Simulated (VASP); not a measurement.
A run of VASP 6.6.1:

Contents of INCAR:

```
SYSTEM = Ta
PREC = Accurate
ENCUT = 500
EDIFF = 1E-6
ISMEAR = -1
SIGMA = 0.05
LREAL = .FALSE.
LASPH = .TRUE.
NELM = 120
ALGO = Normal
ISIF = 2
LWAVE = .FALSE.
LCHARG = .TRUE.
GGA = PE
LELF = .TRUE.
LVHAR = .TRUE.
NBANDS = 12
GGA_COMPAT = .FALSE.
```

The input KPOINTS:

```
Automatic mesh
0
G
  14 14 14
  0 0 0
```

File POSCAR:

```
Ta
1.0
    0.0000000000      2.0685896787      2.0685896787
    2.0685896787      0.0000000000      2.0685896787
    2.0685896787      2.0685896787      0.0000000000
Ta
1
Direct
    0.0000000000      0.0000000000      0.0000000000
```

Potentials or basis: VASP PAW PBE potentials, release 64 (Ta_pv).

Run with:

```console
$ cat potpaw_PBE.64/Ta_pv/POTCAR > POTCAR
$ mpirun -np 1 vasp_std > vasp.out
```

Hardware: 1 thread of Intel Xeon 8259CL, on a shared host.

Problem. How long does it take, and how much memory?

Solution. It took 25 s on 1 thread of Intel Xeon 8259CL (shared host), peak memory 0.15 GiB. Counts: scf iterations 11, k points 104.
